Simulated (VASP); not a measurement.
# Fe (P6_3/mmc) in VASP: relaxation of cell and atoms with LDA

Aim: the relaxation of cell and atoms of Fe with LDA.

Everything below comes from runs of VASP 6.6.1. Logs are shortened: lines on timing, memory, paths and dates and some standing lists are left out, and cuts for length are marked.

**1. The cell of the first run**

The structure is hexagonal, space group P6_3/mmc (No. 194). Conventional cell: a = 2.167 Å, b = 2.167 Å, c = 7.043 Å, α = 90.00°, β = 90.00°, γ = 120.00°. Fe (site symmetry -3m) has 12 Fe at 2.16 to 2.17 Å within 2.9 Å. Within 2.9 Å of Fe (site symmetry -6m2) lie 12 Fe at 2.16 to 2.17 Å.

This isn't the form of Fe at room conditions, which is bcc.

**2. Relaxation of cell and atoms, LDA, collinear spin, ferromagnetic start, target pressure 210 GPa, at which the enthalpy is minimised**

The input, INCAR:

```
PREC = Accurate
ENCUT = 600
EDIFF = 1E-6
ISMEAR = -1
SIGMA = 0.05
LREAL = False
LASPH = True
NELM = 150
ALGO = Normal
ISIF = 3
LWAVE = False
LCHARG = False
ISPIN = 2
MAGMOM = 2.5 2.5 2.5 2.5
LORBIT = 11
LMAXMIX = 4
IBRION = 2
NSW = 60
EDIFFG = -0.005
PSTRESS = 2100.0
```

The input, KPOINTS:

```
Automatic mesh
0
Gamma
  16 16 5
```

The input, POSCAR:

```
Fe
1.0
    2.1669587654      0.0000000000      0.0000000000
   -1.0834793827      1.8766413398      0.0000000000
    0.0000000000      0.0000000000      7.0426159875
Fe
4
Direct
    0.0000000000      0.0000000000      0.0000000000
    0.0000000000      0.0000000000      0.5000000000
    0.3333333333      0.6666666667      0.2500000000
    0.6666666667      0.3333333333      0.7500000000
```

Potentials or basis: VASP PAW LDA potentials, release 64 (Fe).

On the command line:

```bash
cat potpaw_LDA.64/Fe/POTCAR > POTCAR
mpirun -np 1 vasp_std > vasp.out
```

OUTCAR:

```text
PREC = Accurate
   ENCUT = 600
   EDIFF = 1E-6
   ISMEAR = -1
   LREAL = False
   LASPH = True
   NELM = 150
   ISIF = 3
   ISPIN = 2
   LORBIT = 11
   IBRION = 2
   NSW = 60
   EDIFFG = -0.005
   PSTRESS = 2100.0

 ion  position               nearest neighbor table
   1  0.000  0.000  0.000-   3 2.16   4 2.16   4 2.16   3 2.16   4 2.16   3 2.16   3 3.06   4 3.06
                             3 3.06   4 3.06   3 3.06   4 3.06
   2  0.000  0.000  0.500-   3 2.16   4 2.16   4 2.16   3 2.16   4 2.16   3 2.16   3 3.06   4 3.06
                             3 3.06   4 3.06   3 3.06   4 3.06
   3  0.333  0.667  0.250-   1 2.16   2 2.16   1 2.16   2 2.16   1 2.16   2 2.16   1 3.06   2 3.06
                             1 3.06   2 3.06   1 3.06   2 3.06
   4  0.667  0.333  0.750-   1 2.16   2 2.16   1 2.16   2 2.16   1 2.16   2 2.16   1 3.06   2 3.06
                             1 3.06   2 3.06   1 3.06   2 3.06

  LATTYP: Found a hexagonal cell.
 ALAT       =     2.1669587654
 C/A-ratio  =     3.2500000000

  Lattice vectors:

 A1 = (   2.1669587654,   0.0000000000,   0.0000000000)
 A2 = (  -1.0834793827,   1.8766413398,   0.0000000000)
 A3 = (   0.0000000000,   0.0000000000,   7.0426159875)

Analysis of symmetry for initial positions (statically):
=====================================================================
 Subroutine PRICEL returns:
 Original cell was already a primitive cell.

 Routine SETGRP: Setting up the symmetry group for a
 hexagonal supercell.

 Subroutine GETGRP returns: Found 24 space group operations
 (whereof 12 operations were pure point group operations)
 out of a pool of 24 trial point group operations.

The static configuration has the point symmetry D_3d.
 The point group associated with its full space group is D_6h.

Analysis of symmetry for dynamics (positions and initial velocities):
=====================================================================
 Subroutine PRICEL returns:
 Original cell was already a primitive cell.

 Routine SETGRP: Setting up the symmetry group for a
 hexagonal supercell.

 Subroutine GETGRP returns: Found 24 space group operations
 (whereof 12 operations were pure point group operations)
 out of a pool of 24 trial point group operations.

The dynamic configuration has the point symmetry D_3d.
 The point group associated with its full space group is D_6h.

Analysis of structural, dynamic, and magnetic symmetry:
=====================================================================
 Subroutine PRICEL returns:
 Original cell was already a primitive cell.

 Routine SETGRP: Setting up the symmetry group for a
 hexagonal supercell.

 Subroutine GETGRP returns: Found 24 space group operations
 (whereof 12 operations were pure point group operations)
 out of a pool of 24 trial point group operations.

The overall configuration has the point symmetry D_3d.
 The point group associated with its full space group is D_6h.

 Subroutine INISYM returns: Found 24 space group operations
 (whereof 12 operations are pure point group operations),
 and found     1 'primitive' translations

----------------------------------------------------------------------------------------

                                     Primitive cell

  volume of cell :      28.6395

  direct lattice vectors                    reciprocal lattice vectors
     2.166958765  0.000000000  0.000000000     0.461476248  0.266433436  0.000000000
    -1.083479383  1.876641340  0.000000000     0.000000000  0.532866872  0.000000000
     0.000000000  0.000000000  7.042615987     0.000000000  0.000000000  0.141992692

  length of vectors
     2.166958765  2.166958765  7.042615987     0.532866872  0.532866872  0.141992692

  position of ions in fractional coordinates (direct lattice)
     0.000000000  0.000000000  0.000000000
     0.000000000  0.000000000  0.500000000
     0.333333333  0.666666667  0.250000000
     0.666666667  0.333333333  0.750000000

  ion indices of the primitive-cell ions
   primitive index   ion index
                 1           1
                 2           2
                 3           3
                 4           4

----------------------------------------------------------------------------------------

 KPOINTS: Automatic mesh

Automatic generation of k-mesh.
 Grid dimensions read from file:
 generate k-points for:   16   16    5

 Generating k-lattice:

  Cartesian coordinates                     Fractional coordinates (reciprocal lattice)
     0.028842265  0.016652090  0.000000000     0.062500000  0.000000000  0.000000000
     0.000000000  0.033304179  0.000000000     0.000000000  0.062500000  0.000000000
     0.000000000  0.000000000  0.028398538     0.000000000  0.000000000  0.200000000

  Length of vectors
     0.033304179  0.033304179  0.028398538

  Shift w.r.t. Gamma in fractional coordinates (k-lattice)
     0.000000000  0.000000000  0.000000000

 Subroutine IBZKPT returns following result:
 ===========================================

 Found     90 irreducible k-points:

 Following reciprocal coordinates:
            Coordinates               Weight
  0.000000  0.000000  0.000000      1.000000
  0.062500 -0.000000  0.000000      6.000000
  0.125000 -0.000000  0.000000      6.000000
  0.187500  0.000000  0.000000      6.000000
  0.250000 -0.000000  0.000000      6.000000
  0.312500  0.000000  0.000000      6.000000
[... 16 lines left out ...]
  0.187500  0.187500  0.000000      6.000000
  0.250000  0.187500  0.000000     12.000000
 [... further k-points ...]
   k-points           NKPTS =     90   k-points in BZ     NKDIM =     90   number of bands    NBANDS=     25
   number of dos      NEDOS =    301   number of ions     NIONS =      4
   total plane-waves  NPLWV =  18144
   dimension x,y,z NGX =    18 NGY =   18 NGZ =   56
   dimension x,y,z NGXF=    36 NGYF=   36 NGZF=  112
   ions per type =               4
   NGX,Y,Z   is equivalent  to a cutoff of  13.81, 13.81, 13.22 a.u.
   NGXF,Y,Z  is equivalent  to a cutoff of  27.62, 27.62, 26.44 a.u.
 SYSTEM =  unknown system
   PREC   = accura    normal or accurate (medium, high low for compatibility)
   ISTART =      0    job   : 0-new  1-cont  2-samecut
   ICHARG =      2    charge: 1-file 2-atom 10-const
   ISPIN  =      2    spin polarized calculation?
   LNONCOLLINEAR =      F non collinear calculations
   LSORBIT =      F    spin-orbit coupling
   LASPH  =      T    aspherical Exc in radial PAW
   ENCUT  =  600.0 eV  44.10 Ry    6.64 a.u.   4.33  4.33 14.07*2*pi/ulx,y,z
   NELM   =    150;   NELMIN=  2; NELMDL= -5     # of ELM steps
   EDIFF  = 0.1E-05   stopping-criterion for ELM
   LREAL  =      F    real-space projection
   EDIFFG = -.5E-02   stopping-criterion for IOM
   NSW    =     60    number of steps for IOM
   IBRION =      2    ionic relax: 0-MD 1-quasi-New 2-CG
   NFREE  =      1    steps in history (QN), initial steepest desc. (CG)
   ISIF   =      3    stress and relaxation
   ISYM   =      2    0-nonsym 1-usesym 2-fastsym
   POTIM  = 0.5000    time-step for ionic-motion
   TEBEG  =    0.0;   TEEND  =   0.0 temperature during run
   PSTRESS= 2100.0 pullay stress
   NELECT =      32.0000    total number of electrons
   NUPDOWN=      -1.0000    fix difference up-down
   EMIN   =  10.00;   EMAX   =-10.00  energy-range for DOS
   EFERMI =   0.00;   METHOD = LEGACY
   ISMEAR =    -1;   SIGMA  =   0.05  broadening in eV -4-tet -1-fermi 0-gaus
   EFERMI_NEDOS =   21; number of points for ismear=-14 and -15
   IALGO  =     38    algorithm
   IMIX   =      4    mixing-type and parameters
     AMIX     =   0.40;   BMIX     =  1.00
     AMIX_MAG =   1.60;   BMIX_MAG =  1.00
  volume/ion in A,a.u.               =       7.16        48.32
  Fermi-wavevector in a.u.,A,eV,Ry     =   1.698776  3.210222 39.264247  2.885841
  Thomas-Fermi vector in A             =   2.779214
   LORBIT       =     11    0 simple, 1 ext, 2 COOP (PROOUT), +10 PAW based schemes
   GGA     = CA    functional components
   LHFCALC =     F    Hartree Fock is set to
   AEXX    =    0.0000 exact exchange contribution
   IVDW    =     0    specifies the selected vdW correction
   LEPSILON=     F    determine dielectric tensor
   LRPA    =     F    only Hartree local field effects (RPA)
 conjugate gradient relaxation of ions
 spin polarized calculation
  energy-cutoff  :      600.00
  volume of cell :       28.64
 maximum number of plane-waves:       988
 NGX is ok and might be reduce to    18

--------------------------------------- Ionic step        1  -------------------------------------------

 number of electron      32.0000023 magnetization      -0.0037331

 number of electron      32.0000023 magnetization       0.0000682

 Free energy of the ion-electron system (eV)
  ---------------------------------------------------
  ext. energy  EPLUGINS =         0.00000000
  ---------------------------------------------------
  free energy    TOTEN  =       -32.91682689 eV

  energy without entropy =      -32.88083551  energy(sigma->0) =      -32.89883120

------------------------ aborting loop because EDIFF is reached ----------------------------------------

  FORCE on cell =-STRESS in cart. coord.  units (eV):
  Direction    XX          YY          ZZ          XY          YZ          ZX
  --------------------------------------------------------------------------------------
  -------------------------------------------------------------------------------------
  Total       35.1889623     35.1889623     33.7452020     -0.0000000      0.0000000      0.0000000
  in kB     1968.5711097   1968.5711097   1887.8030326     -0.0000000      0.0000000      0.0000000
  external PRESSURE =    -158.3515827 kB  Pullay stress =    2100.0000000 kB
[... 195 lines left out ...]
--------------------------------------- Ionic step        6  -------------------------------------------

 number of electron      32.0000024 magnetization      -0.0000010

 number of electron      32.0000024 magnetization       0.0000008

 Free energy of the ion-electron system (eV)
  ---------------------------------------------------
  ext. energy  EPLUGINS =         0.00000000
  ---------------------------------------------------
  free energy    TOTEN  =       -32.41974061 eV

  energy without entropy =      -32.38440309  energy(sigma->0) =      -32.40207185

 E-fermi :  11.9277     XC(G=0): -16.3168

 val. band max:       11.9210766622   @ k =   0.2500  -0.0000   0.4000
 cond. band min:      11.9287929654   @ k =   0.3125   0.1875   0.4000
 fundamental gap:      0.0077163032
 Fermi energy:        11.9276929483

 spin component 1

 k-point     1 :       0.0000    0.0000    0.0000
  band No.  band energies     occupation
      1       1.0111      1.00000
      2       3.8410      1.00000
      3       3.8483      1.00000
      4       4.3250      1.00000
      5       8.4844      1.00000
      6       8.4885      1.00000
[... 661 lines left out ...]
     24      24.7055      0.00000
     25      24.9126      0.00000

 [... further k-points ...]

 spin component 2

 k-point     1 :       0.0000    0.0000    0.0000
  band No.  band energies     occupation
      1       1.0111      1.00000
      2       3.8410      1.00000
      3       3.8483      1.00000
      4       4.3250      1.00000
      5       8.4844      1.00000
      6       8.4885      1.00000
[... 694 lines left out ...]
  FREE ENERGIE OF THE ION-ELECTRON SYSTEM (eV)
  ---------------------------------------------------
  free  energy   TOTEN  =       -32.4197406139 eV

  energy  without entropy=      -32.3844030945  energy(sigma->0) =      -32.40207185

  enthalpy is  TOTEN    =         4.5985064168 eV   P V=       37.0182470306

 reached required accuracy - stopping structural energy minimisation

 total charge

# of ion       s       p       d       tot
------------------------------------------
    1        0.765   1.087   6.948   8.799
    2        0.765   1.087   6.948   8.799
    3        0.765   1.090   6.950   8.804
    4        0.765   1.090   6.950   8.804
--------------------------------------------------
tot          3.059   4.352  27.795  35.206

 magnetization (x)

# of ion       s       p       d       tot
------------------------------------------
    1       -0.000  -0.000  -0.000  -0.000
    2       -0.000  -0.000  -0.000  -0.000
    3        0.000  -0.000  -0.000  -0.000
    4        0.000  -0.000  -0.000  -0.000
--------------------------------------------------
tot         -0.000  -0.000  -0.000  -0.000
```

Wall time 4.1 min (1 thread of AMD EPYC 9R45 (Zen 5), shared host); peak memory 0.19 GiB.

Results:

```
Free energy                                                : -32.4197 eV
Relaxed volume                                             : 7.06 Å³/atom
Relaxed cell                                               : a = 2.162 Å, b = 2.162 Å, c = 6.979 Å, α = 90.00°, β = 90.00°, γ = 120.00°
Space group after relaxing (to 0.1 Å)                      : P6_3/mmc (No. 194)
Energy change on relaxing (the run minimises the enthalpy) : +124.3 meV/atom
Ionic steps                                                : 6
Pressure after relaxing                                    : 210.0 GPa
Band gap on the k mesh                                     : zero (filled and empty bands overlap)
Net moment                                                 : 0.00 μB per cell
```

Step by step:
```csv
step,energy change (eV),largest force (eV/Å),pressure (GPa),volume (Å³)
1,0.0000,0.0000,194.16,28.64
2,4.5735,0.0000,331.57,25.80
3,0.4916,0.0000,209.72,28.25
4,0.5170,0.0000,210.52,28.23
5,0.4765,0.0000,209.32,28.26
6,0.4971,0.0000,209.96,28.24
```

Final structure:
```xyz
4
Lattice="2.1617 0.0000 0.0000 -1.0808 1.8721 0.0000 0.0000 0.0000 6.9789" Properties=species:S:1:pos:R:3 pbc="T T T"
Fe    0.0000    0.0000    6.9789
Fe    0.0000    0.0000    3.4895
Fe    0.0000    1.2481    1.7447
Fe    1.0808    0.6240    5.2342
```

Caveat: the cell is relaxed towards a set pressure, so the run minimises the enthalpy, not the energy; the moments typed at the start vanished in this run.
